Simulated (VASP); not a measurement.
# Mn (Fm-3m) in VASP: a series of runs

Mn is run at these levels: RPBE; tasks: single point.

Everything below comes from runs of VASP 6.6.1. Logs are shortened: lines on timing, memory, paths and dates and some standing lists are left out, and cuts for length are marked.

### Step 1. The cell of the first run

Symmetry: Fm-3m, No. 225, cubic system. Conventional cell: a = 3.381 Å, b = 3.381 Å, c = 3.381 Å, α = 90.00°, β = 90.00°, γ = 90.00°. Mn (site symmetry m-3m) has 12 Mn at 2.39 Å within 3.2 Å.

### Step 2. Single point, RPBE (volume scaled by 0.88)

Input file INCAR:

```
PREC = Accurate
ENCUT = 520
EDIFF = 1E-6
ISMEAR = -1
SIGMA = 0.1
LREAL = F
LASPH = T
NELM = 60
ALGO = Normal
ISIF = 2
LWAVE = F
LCHARG = F
GGA = RP
NBANDS = 12
```

Input file KPOINTS:

```
Automatic mesh
0
Gamma
  17 17 17
```

Input file POSCAR:

```
Mn
1.0
    0.0000000000      1.6902602483      1.6902602483
    1.6902602483      0.0000000000      1.6902602483
    1.6902602483      1.6902602483      0.0000000000
Mn
1
Direct
    0.0000000000      0.0000000000      0.0000000000
```

Potentials or basis: VASP PAW PBE potentials, release 64 (Mn_pv).

Started as:

```sh
> cat potpaw_PBE.64/Mn_pv/POTCAR > POTCAR
> mpirun -np 1 vasp_std > vasp.out
```

OUTCAR:

```text
PREC = Accurate
   ENCUT = 520
   EDIFF = 1E-6
   ISMEAR = -1
   LREAL = F
   LASPH = T
   NELM = 60
   ISIF = 2
   GGA = RP

 ion  position               nearest neighbor table
   1  0.000  0.000  0.000-

  LATTYP: Found a face centered cubic cell.
 ALAT       =     3.3805204966

  Lattice vectors:

 A1 = (   0.0000000000,   1.6902602483,   1.6902602483)
 A2 = (   1.6902602483,   0.0000000000,   1.6902602483)
 A3 = (   1.6902602483,   1.6902602483,   0.0000000000)

Analysis of symmetry for initial positions (statically):
=====================================================================
 Subroutine PRICEL returns:
 Original cell was already a primitive cell.

 Routine SETGRP: Setting up the symmetry group for a
 face centered cubic supercell.

 Subroutine GETGRP returns: Found 48 space group operations
[... 9 lines left out ...]

 Routine SETGRP: Setting up the symmetry group for a
 face centered cubic supercell.

 Subroutine GETGRP returns: Found 48 space group operations
[... 11 lines left out ...]
                                     Primitive cell

  volume of cell :       9.6581

  direct lattice vectors                    reciprocal lattice vectors
     0.000000000  1.690260248  1.690260248    -0.295812435  0.295812435  0.295812435
     1.690260248  0.000000000  1.690260248     0.295812435 -0.295812435  0.295812435
     1.690260248  1.690260248  0.000000000     0.295812435  0.295812435 -0.295812435

  length of vectors
     2.390388967  2.390388967  2.390388967     0.512362167  0.512362167  0.512362167

  position of ions in fractional coordinates (direct lattice)
     0.000000000  0.000000000  0.000000000

  ion indices of the primitive-cell ions
   primitive index   ion index
                 1           1

----------------------------------------------------------------------------------------

 KPOINTS: Automatic mesh

Automatic generation of k-mesh.
 Grid dimensions read from file:
 generate k-points for:   17   17   17

 Generating k-lattice:

  Cartesian coordinates                     Fractional coordinates (reciprocal lattice)
    -0.017400731  0.017400731  0.017400731     0.058823529  0.000000000  0.000000000
     0.017400731 -0.017400731  0.017400731     0.000000000  0.058823529  0.000000000
     0.017400731  0.017400731 -0.017400731     0.000000000  0.000000000  0.058823529

  Length of vectors
     0.030138951  0.030138951  0.030138951

  Shift w.r.t. Gamma in fractional coordinates (k-lattice)
     0.000000000  0.000000000  0.000000000

 Subroutine IBZKPT returns following result:
 ===========================================

 Found    165 irreducible k-points:

 Following reciprocal coordinates:
            Coordinates               Weight
  0.000000  0.000000  0.000000      1.000000
  0.058824  0.000000  0.000000      8.000000
  0.117647  0.000000  0.000000      8.000000
  0.176471  0.000000  0.000000      8.000000
  0.235294  0.000000  0.000000      8.000000
  0.294118  0.000000  0.000000      8.000000
[... 16 lines left out ...]
 -0.176471  0.058824  0.000000     24.000000
 -0.117647  0.058824  0.000000     24.000000
 [... further k-points ...]
   k-points           NKPTS =    165   k-points in BZ     NKDIM =    165   number of bands    NBANDS=     12
   number of dos      NEDOS =    301   number of ions     NIONS =      1
   total plane-waves  NPLWV =   5832
   dimension x,y,z NGX =    18 NGY =   18 NGZ =   18
   dimension x,y,z NGXF=    36 NGYF=   36 NGZF=   36
   ions per type =               1
   NGX,Y,Z   is equivalent  to a cutoff of  12.52, 12.52, 12.52 a.u.
   NGXF,Y,Z  is equivalent  to a cutoff of  25.04, 25.04, 25.04 a.u.
 SYSTEM =  unknown system
   PREC   = accura    normal or accurate (medium, high low for compatibility)
   ISTART =      0    job   : 0-new  1-cont  2-samecut
   ICHARG =      2    charge: 1-file 2-atom 10-const
   ISPIN  =      1    spin polarized calculation?
   LNONCOLLINEAR =      F non collinear calculations
   LSORBIT =      F    spin-orbit coupling
   LASPH  =      T    aspherical Exc in radial PAW
   ENCUT  =  520.0 eV  38.22 Ry    6.18 a.u.   4.44  4.44  4.44*2*pi/ulx,y,z
   NELM   =     60;   NELMIN=  2; NELMDL= -5     # of ELM steps
   EDIFF  = 0.1E-05   stopping-criterion for ELM
   LREAL  =      F    real-space projection
   EDIFFG = 0.1E-04   stopping-criterion for IOM
   NSW    =      0    number of steps for IOM
   IBRION =     -1    ionic relax: 0-MD 1-quasi-New 2-CG
   NFREE  =      0    steps in history (QN), initial steepest desc. (CG)
   ISIF   =      2    stress and relaxation
   ISYM   =      2    0-nonsym 1-usesym 2-fastsym
   POTIM  = 0.5000    time-step for ionic-motion
   TEBEG  =    0.0;   TEEND  =   0.0 temperature during run
   PSTRESS=    0.0 pullay stress
   NELECT =      13.0000    total number of electrons
   NUPDOWN=      -1.0000    fix difference up-down
   EMIN   =  10.00;   EMAX   =-10.00  energy-range for DOS
   EFERMI =   0.00;   METHOD = LEGACY
   ISMEAR =    -1;   SIGMA  =   0.10  broadening in eV -4-tet -1-fermi 0-gaus
   EFERMI_NEDOS =   21; number of points for ismear=-14 and -15
   IALGO  =     38    algorithm
   IMIX   =      4    mixing-type and parameters
     AMIX     =   0.40;   BMIX     =  1.00
     AMIX_MAG =   1.60;   BMIX_MAG =  1.00
  volume/ion in A,a.u.               =       9.66        65.18
  Fermi-wavevector in a.u.,A,eV,Ry     =   1.807559  3.415790 44.453878  3.267268
  Thomas-Fermi vector in A             =   2.866818
   LORBIT       =      0    0 simple, 1 ext, 2 COOP (PROOUT), +10 PAW based schemes
   GGA     = RP    functional components
   LHFCALC =     F    Hartree Fock is set to
   AEXX    =    0.0000 exact exchange contribution
   IVDW    =     0    specifies the selected vdW correction
   LEPSILON=     F    determine dielectric tensor
   LRPA    =     F    only Hartree local field effects (RPA)
 non-spin polarized calculation
  energy-cutoff  :      520.00
  volume of cell :        9.66
 maximum number of plane-waves:       274
 NGX is ok and might be reduce to    18
   NGX =  9   NGY =  9   NGZ =  9

 number of electron      12.9999988 magnetization

 Free energy of the ion-electron system (eV)
  ---------------------------------------------------
  ext. energy  EPLUGINS =         0.00000000
  ---------------------------------------------------
  free energy    TOTEN  =        -8.22632273 eV

  energy without entropy =       -8.18222695  energy(sigma->0) =       -8.20427484

 E-fermi :  12.2162     XC(G=0): -14.5602

 val. band max:       12.2101809017   @ k =   0.2353   0.1765   0.0000
 cond. band min:      12.2185587187   @ k =   0.4706   0.2353   0.0000
 fundamental gap:      0.0083778170
 Fermi energy:        12.2161546155

 k-point     1 :       0.0000    0.0000    0.0000
  band No.  band energies     occupation
      1     -35.4198      2.00000
      2     -35.4198      2.00000
      3     -35.4198      2.00000
      4       3.4339      2.00000
      5      10.8766      2.00000
      6      10.8766      2.00000
      7      10.8766      2.00000
      8      12.8562      0.00332
      9      12.8562      0.00332
     10      34.2947      0.00000
     11      40.8828      0.00000
     12      40.8828      0.00000

 k-point     2 :       0.0588    0.0000    0.0000
  band No.  band energies     occupation
      1     -35.4572      2.00000
      2     -35.4244      2.00000
      3     -35.4244      2.00000
      4       3.5950      2.00000
      5      10.8027      2.00000
      6      10.9300      1.99999
      7      10.9300      1.99999
      8      12.8266      0.00446
      9      12.8266      0.00446
     10      34.3517      0.00000
     11      39.4577      0.00000
     12      40.9473      0.00000

 k-point     3 :       0.1176    0.0000    0.0000
  band No.  band energies     occupation
      1     -35.5639      2.00000
      2     -35.4377      2.00000
      3     -35.4377      2.00000
      4       4.0627      2.00000
      5      10.6079      2.00000
      6      11.0655      1.99998
      7      11.0655      1.99998
      8      12.7652      0.00822
      9      12.7652      0.00822
     10      34.2736      0.00000
     11      37.1624      0.00000
     12      41.1161      0.00000

 k-point     4 :       0.1765    0.0000    0.0000
  band No.  band energies     occupation
      1     -35.7238      2.00000
      2     -35.4578      2.00000
      3     -35.4578      2.00000
      4       4.7843      2.00000
      5      10.3709      2.00000
      6      11.2013      1.99992
      7      11.2013      1.99992
      8      12.7593      0.00872
      9      12.7593      0.00872
     10      33.0173      0.00000
     11      35.8284      0.00000
     12      41.3228      0.00000

 k-point     5 :       0.2353    0.0000    0.0000
  band No.  band energies     occupation
      1     -35.9141      2.00000
      2     -35.4819      2.00000
      3     -35.4819      2.00000
      4       5.6472      2.00000
      5      10.2260      2.00000
      6      11.2245      1.99990
      7      11.2245      1.99990
      8      12.9221      0.00172
      9      12.9221      0.00172
     10      30.6750      0.00000
     11      35.2891      0.00000
     12      41.4770      0.00000
[... 228 lines left out ...]
      1     -36.1655      2.00000
      2     -35.5535      2.00000
      3     -35.5047      2.00000
      4       6.7629      2.00000
      5      10.3913      2.00000
      6      11.0054      1.99999
      7      11.1365      1.99996
      8      13.1225      0.00023
      9      13.8150      0.00000
     10      27.4749      0.00000
     11      34.1810      0.00000
     12      39.5543      0.00000

 k-point    22 :      -0.2353    0.0588    0.0000
  band No.  band energies     occupation
      1     -35.9819      2.00000
      2     -35.5285      2.00000
      3     -35.4789      2.00000
      4       6.0555      2.00000
      5      10.1277      2.00000
      6      11.1670      1.99994
      7      11.2838      1.99982
      8      12.7211      0.01274
      9      13.3873      0.00002
     10      29.9288      0.00000
     11      34.7672      0.00000
     12      39.9966      0.00000

 k-point    23 :      -0.1765    0.0588    0.0000
  band No.  band energies     occupation
      1     -35.7940      2.00000
      2     -35.5003      2.00000
      3     -35.4551      2.00000
      4       5.1913      2.00000
      5      10.2157      2.00000
      6      11.2375      1.99989
      7      11.3057      1.99978
      8      12.5143      0.09652
      9      13.0721      0.00038
     10      32.3747      0.00000
     11      35.2661      0.00000
     12      40.1642      0.00000

 k-point    24 :      -0.1176    0.0588    0.0000
  band No.  band energies     occupation
      1     -35.6282      2.00000
      2     -35.4721      2.00000
      3     -35.4366      2.00000
      4       4.4127      2.00000
      5      10.4449      2.00000
      6      11.1665      1.99994
      7      11.1742      1.99994
      8      12.5537      0.06613
      9      12.9200      0.00175
     10      34.1138      0.00000
     11      36.1846      0.00000
     12      40.0990      0.00000

 [... further k-points ...]
[... 5 lines left out ...]
  --------------------------------------------------------------------------------------
  -------------------------------------------------------------------------------------
  Total        2.6979267      2.6979267      2.6979267     -0.0000000     -0.0000000      0.0000000
  in kB      447.5586978    447.5586978    447.5586978     -0.0000000     -0.0000000      0.0000000
  external PRESSURE =     447.5586978 kB  Pullay stress =       0.0000000 kB

 VOLUME and BASIS-vectors are now :
 -----------------------------------------------------------------------------
  energy-cutoff  :      520.00
  volume of cell :        9.66
      direct lattice vectors                 reciprocal lattice vectors
     0.000000000  1.690260248  1.690260248    -0.295812435  0.295812435  0.295812435
     1.690260248  0.000000000  1.690260248     0.295812435 -0.295812435  0.295812435
     1.690260248  1.690260248  0.000000000     0.295812435  0.295812435 -0.295812435

 POSITION                                       TOTAL-FORCE (eV/Angst)
 -----------------------------------------------------------------------------------
      0.00000      0.00000      0.00000         0.000000      0.000000      0.000000
 -----------------------------------------------------------------------------------
    total drift:                                0.000000     -0.000000      0.000000

  FREE ENERGIE OF THE ION-ELECTRON SYSTEM (eV)
  ---------------------------------------------------
  free  energy   TOTEN  =        -8.2263227287 eV

  energy  without entropy=       -8.1822269541  energy(sigma->0) =       -8.20427484
```

Run time: 14 s. Hardware: 1 thread of AMD EPYC 7R13 (Zen 3), shared host; peak memory 0.1 GiB.

What came out:

* Free energy: -8.2263 eV
* Pressure: 44.8 GPa

Caveat: the PAW data sets were made with another functional, which shifts forces and pressure a little; the run has no spin polarisation. Spin polarisation is off, so any magnetic state and its effect on volume and gap are missing.

### Step 3. Single point, RPBE (volume scaled by 0.92)

Input file INCAR:

```
SYSTEM = Mn
PREC = Accurate
ENCUT = 520
EDIFF = 1E-7
ISMEAR = -1
SIGMA = 0.1
LREAL = .False.
LASPH = .True.
NELM = 100
ALGO = Normal
ISIF = 2
LWAVE = .False.
LCHARG = .False.
GGA = RP
NBANDS = 12
```

Input file KPOINTS:

```
regular mesh
0
Gamma
  17 17 17
  0 0 0
```

Input file POSCAR:

```
Mn
1.0
    0.0000000000      1.7154917330      1.7154917330
    1.7154917330      0.0000000000      1.7154917330
    1.7154917330      1.7154917330      0.0000000000
Mn
1
Direct
    0.0000000000      0.0000000000      0.0000000000
```

Potentials or basis: VASP PAW PBE potentials, release 64 (Mn_pv).

Started as:

```sh
> cat potpaw_PBE.64/Mn_pv/POTCAR > POTCAR
> mpirun -np 1 vasp_std > vasp.out
```

OUTCAR:

```text
SYSTEM = Mn
   PREC = Accurate
   ENCUT = 520
   EDIFF = 1E-7
   ISMEAR = -1
   LREAL = .False.
   LASPH = .True.
   NELM = 100
   ISIF = 2
   GGA = RP

 ion  position               nearest neighbor table
   1  0.000  0.000  0.000-

  LATTYP: Found a face centered cubic cell.
 ALAT       =     3.4309834660

  Lattice vectors:

 A1 = (   0.0000000000,   1.7154917330,   1.7154917330)
 A2 = (   1.7154917330,   0.0000000000,   1.7154917330)
 A3 = (   1.7154917330,   1.7154917330,   0.0000000000)

Analysis of symmetry for initial positions (statically):
[... 531 lines left out ...]
      7      10.5560      1.99988
      8      11.8521      0.07665
      9      12.1934      0.00262
     10      32.9464      0.00000
     11      34.9951      0.00000
     12      38.7179      0.00000

 [... further k-points ...]
[... 5 lines left out ...]
  --------------------------------------------------------------------------------------
  -------------------------------------------------------------------------------------
  Total        1.6707896      1.6707896      1.6707896      0.0000000      0.0000000     -0.0000000
  in kB      265.1163191    265.1163191    265.1163191      0.0000000      0.0000000     -0.0000000
  external PRESSURE =     265.1163191 kB  Pullay stress =       0.0000000 kB

 VOLUME and BASIS-vectors are now :
 -----------------------------------------------------------------------------
  energy-cutoff  :      520.00
  volume of cell :       10.10
      direct lattice vectors                 reciprocal lattice vectors
     0.000000000  1.715491733  1.715491733    -0.291461620  0.291461620  0.291461620
     1.715491733  0.000000000  1.715491733     0.291461620 -0.291461620  0.291461620
     1.715491733  1.715491733  0.000000000     0.291461620  0.291461620 -0.291461620

 POSITION                                       TOTAL-FORCE (eV/Angst)
 -----------------------------------------------------------------------------------
      0.00000      0.00000      0.00000         0.000000      0.000000      0.000000
 -----------------------------------------------------------------------------------
    total drift:                                0.000000     -0.000000      0.000000

  FREE ENERGIE OF THE ION-ELECTRON SYSTEM (eV)
  ---------------------------------------------------
  free  energy   TOTEN  =        -8.3233901294 eV

  energy  without entropy=       -8.2771731296  energy(sigma->0) =       -8.30028163
```

stdout:

```text
POSCAR found type information on POSCAR Mn
 POSCAR found :  1 types and       1 ions
 scaLAPACK will be used
 -----------------------------------------------------------------------------
|                                                                             |
|                                                                             |
|     You enforced a specific xc type in the INCAR file but a different       |
|     I HOPE YOU KNOW WHAT YOU ARE DOING!                                     |
|                                                                             |
 -----------------------------------------------------------------------------

 LDA part: xc-table for (Slater+PW92), standard interpolation
 POSCAR, INCAR and KPOINTS ok, starting setup
 FFT: planning ... GRIDC
 FFT: planning ... GRID_SOFT
 FFT: planning ... GRID
 WAVECAR not read
 entering main loop
```

Run time: 15 s. Hardware: 1 thread of AMD EPYC 7R13 (Zen 3), shared host; peak memory 0.1 GiB.

What came out:

| Property | Result |
| --- | --- |
| Free energy | -8.3234 eV |
| Pressure | 26.5 GPa |

Caveat: the PAW data sets were made with another functional, which shifts forces and pressure a little; the run has no spin polarisation. Spin polarisation is off, so any magnetic state and its effect on volume and gap are missing.
